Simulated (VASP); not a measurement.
Here is a VASP 6.6.1 calculation.

INCAR

```
ALGO = Normal ; DIPOL = 0.5 0.5 0.502
EDIFF = 1E-6 ; EDIFFG = -0.03
ENCUT = 520 ; GGA = PE
IBRION = 2 ; IDIPOL = 3
ISIF = 2 ; ISMEAR = 0
IVDW = 12 ; LASPH = T
LCHARG = F ; LDIPOL = T
LREAL = Auto ; LWAVE = F
NCORE = 2 ; NELM = 60
NSW = 90 ; PREC = Accurate
SIGMA = 0.05
```

KPOINTS

```
k-points
0
Gamma
  2 2 1
```

POSCAR

```
Si6HF
1.0
    7.6671877233      0.0000000000      0.0000000000
    0.0000000000      7.6671877233      0.0000000000
    0.0000000000      0.0000000000     25.6627005398
Si H F
24 4 4
Selective dynamics
Direct
    0.4065111020      0.2500000000      0.3703429413  F F F
    0.4065111020      0.7500000000      0.3703429413  F F F
    0.0934888980      0.2500000000      0.3703429413  F F F
    0.0934888980      0.7500000000      0.3703429413  F F F
    0.5000000000      0.5000000000      0.4231581197  F F F
    0.5000000000      0.0000000000      0.4231581197  F F F
    0.0000000000      0.5000000000      0.4231581197  F F F
    0.0000000000      0.0000000000      0.4231581197  F F F
    0.7500000000      0.5000000000      0.4759732982  F F F
    0.7500000000      0.0000000000      0.4759732982  F F F
    0.2500000000      0.5000000000      0.4759732982  F F F
    0.2500000000      0.0000000000      0.4759732982  F F F
    0.7500000000      0.7500000000      0.5287884766  T T T
    0.7500000000      0.2500000000      0.5287884766  T T T
    0.2500000000      0.7500000000      0.5287884766  T T T
    0.2500000000      0.2500000000      0.5287884766  T T T
    0.0000000000      0.7500000000      0.5816036550  T T T
    0.0000000000      0.2500000000      0.5816036550  T T T
    0.5000000000      0.7500000000      0.5816036550  T T T
    0.5000000000      0.2500000000      0.5816036550  T T T
    0.9065111020      0.0000000000      0.6344188335  T T T
    0.9065111020      0.5000000000      0.6344188335  T T T
    0.5934888980      0.0000000000      0.6344188335  T T T
    0.5934888980      0.5000000000      0.6344188335  T T T
    0.9716979760      0.0000000000      0.6882635174  T T T
    0.9716979760      0.5000000000      0.6882635174  T T T
    0.5283020240      0.0000000000      0.6882635174  T T T
    0.5283020240      0.5000000000      0.6882635174  T T T
    0.4774628016      0.2500000000      0.3117364826  T T T
    0.4774628016      0.7500000000      0.3117364826  T T T
    0.0225371984      0.2500000000      0.3117364826  T T T
    0.0225371984      0.7500000000      0.3117364826  T T T
```

Potentials or basis: VASP PAW PBE potentials, release 64 (Si, H, F).

Launch:

```sh
$ cat potpaw_PBE.64/Si/POTCAR potpaw_PBE.64/H/POTCAR potpaw_PBE.64/F/POTCAR > POTCAR
$ mpirun -np 4 vasp_std > vasp.out
```

Problem. Estimate the band gap on the k mesh.

Solution. 0.73 eV.

Problem. What does it give for the energy gained by relaxing?

Solution. 20.1 meV/atom.

Problem. What does it give for the dispersion energy per atom?

Solution. -0.187 eV.

Final structure:
```
Si H F
1.0
     7.66719    0.00000    0.00000
     0.00000    7.66719    0.00000
     0.00000    0.00000   25.66270
Si H F
24 4 4
Direct
  0.40651 0.25000 0.37034
  0.40651 0.75000 0.37034
  0.09349 0.25000 0.37034
  0.09349 0.75000 0.37034
  0.50000 0.50000 0.42316
  0.50000 0.00000 0.42316
  0.00000 0.50000 0.42316
  0.00000 0.00000 0.42316
  0.75000 0.50000 0.47597
  0.75000 0.00000 0.47597
  0.25000 0.50000 0.47597
  0.25000 0.00000 0.47597
  0.75000 0.75000 0.52597
  0.75000 0.25000 0.52597
  0.25000 0.75000 0.53142
  0.25000 0.25000 0.53142
  0.99068 0.75000 0.58192
  0.99068 0.25000 0.58192
  0.50932 0.75000 0.58192
  0.50932 0.25000 0.58192
  0.90721 0.00000 0.62895
  0.90721 0.50000 0.62895
  0.59279 0.00000 0.62895
  0.59279 0.50000 0.62895
  0.97486 0.00000 0.68388
  0.97486 0.50000 0.68388
  0.52514 0.00000 0.68388
  0.52514 0.50000 0.68388
  0.48423 0.25000 0.31150
  0.48423 0.75000 0.31150
  0.01577 0.25000 0.31150
  0.01577 0.75000 0.31150
```

The PBE+D3(BJ) relaxation behind this (32 atoms in its input) took 29 min (wall time) on 4 MPI ranks of AMD EPYC 9R14 (Zen 4). The host was shared with other jobs, which can slow a run.
